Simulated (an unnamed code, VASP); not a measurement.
Two plane-wave programs on Mg5CdS6

Contents of INCAR:

```
PREC = Accurate ; ENCUT = 600
EDIFF = 1E-6 ; ISMEAR = 0
SIGMA = 0.1 ; LREAL = False
LASPH = True ; NELM = 80
ALGO = Normal ; ISIF = 3
LWAVE = False ; LCHARG = False
GGA = PE ; IBRION = 2
NSW = 80 ; EDIFFG = -0.025
```

File KPOINTS:

```
Automatic mesh
0
Gamma
  4 4 1
```

File POSCAR:

```
Mg5CdS6
1.0
    3.7323838277      0.0048896772     -0.0374845715
    0.0048896772      3.8007909634     -0.0196403793
   -0.1592146374     -0.0834219452     15.6110000486
Mg Cd S
5 1 6
Direct
    0.0024720782      0.0110140110      0.6573227282
    0.5002382234      0.4848488035      0.5086119718
    0.0282751018     -0.0265481873      0.3444800507
    0.4944751428      0.4885400669      0.1715285262
    0.4826360182      0.5236843608      0.8224284598
    0.0020031865     -0.0255056088     -0.0058786850
    0.0442696413     -0.0227203278      0.4958576012
    0.4427639527      0.4903588203      0.3378402971
    0.0306374419      0.0468833338      0.1721747139
    0.5208017716      0.5170336323      0.0049536632
   -0.0235329891      0.0118778096      0.8299148722
    0.4749604305      0.5005332858      0.6607658007
```

Input for the unnamed code:

```yaml
crystal:
  lattice:
    - [3.7323838277, 0.0048896772, -0.0374845715]
    - [0.0048896772, 3.8007909634, -0.0196403793]
    - [-0.1592146374, -0.0834219452, 15.6110000486]
  atoms:
    - { symbol: Mg, position: [0.0024720782, 0.011014011, 0.6573227282] }
    - { symbol: Mg, position: [0.5002382234, 0.4848488035, 0.5086119718] }
    - { symbol: Mg, position: [0.0282751018, -0.0265481873, 0.3444800507] }
    - { symbol: Mg, position: [0.4944751428, 0.4885400669, 0.1715285262] }
    - { symbol: Mg, position: [0.4826360182, 0.5236843608, 0.8224284598] }
    - { symbol: Cd, position: [0.0020031865, -0.0255056088, -0.005878685] }
    - { symbol: S, position: [0.0442696413, -0.0227203278, 0.4958576012] }
    - { symbol: S, position: [0.4427639527, 0.4903588203, 0.3378402971] }
    - { symbol: S, position: [0.0306374419, 0.0468833338, 0.1721747139] }
    - { symbol: S, position: [0.5208017716, 0.5170336323, 0.0049536632] }
    - { symbol: S, position: [-0.0235329891, 0.0118778096, 0.8299148722] }
    - { symbol: S, position: [0.4749604305, 0.5005332858, 0.6607658007] }
basis:
  ecutwfc: 420
kpoints:
  mp_grid: { grid: [4, 4, 1] }
hamiltonian:
  xc: pbe
scf:
  occupations: { method: gaussian, width: 0.1 }
  lower_state_search: "off"
output:
  forces: true
  stress: true
  eigenvalues: true
relax:
  adjacent_minimum: "off"
  f_tol: 0.025
  max_steps: 60
  cell: { stress_tol: 0.25 }
```

Change from the starting cell: cell x1, atoms moved at random (sigma 0.1 Å) and cell strained at random (1.5 %), then relaxed without symmetry.

Alike in both runs: task relaxation of cell and atoms; functional PBE; k mesh 4 × 4 × 1; occupations gaussian, width 0.1 eV; no spin polarisation.

```csv
,VASP,unnamed code
version,VASP 6.6.1,unnamed code
potentials or method,"VASP PAW PBE potentials, release 64 (Mg, Cd, S)","scalar-relativistic, plane waves, PAW"
plane-wave cutoff (eV),600,420
valence electrons in the cell,58,106
```

The unnamed code gave:

* gap on the k mesh at the Fermi level, each at its own relaxed structure (eV): 1.20
* relaxed volume (Å³/atom): 18.44
* relaxed length of the cell vector where the two differ most in proportion (Å): 3.743

Q: Estimate VASP's values.

A: gap on the k mesh at the Fermi level, each at its own relaxed structure (eV): 1.20; relaxed volume (Å³/atom): 18.44; relaxed length of the cell vector where the two differ most in proportion (Å): 3.742.

VASP's potentials hold 58 valence electrons a cell and the unnamed code's 106, so a difference there can come from the potentials and not from the codes.

The k mesh is coarse, so the values compare programs but aren't converged.

Run times:

- unnamed code: 10 s of wall time on 4 threads of an Intel Xeon 6975P-C (Granite Rapids), started by `dft run input.yaml --threads 4 --pin off --max-ram 8192MiB --backend cpu --events-out ev --progress --plain --runs-dir out`.

Each run was timed once on a shared host, so it is rough. The unnamed code's time covers its whole relaxation, of 5 steps. The unnamed code was a development build. These times show the scale of the cost.
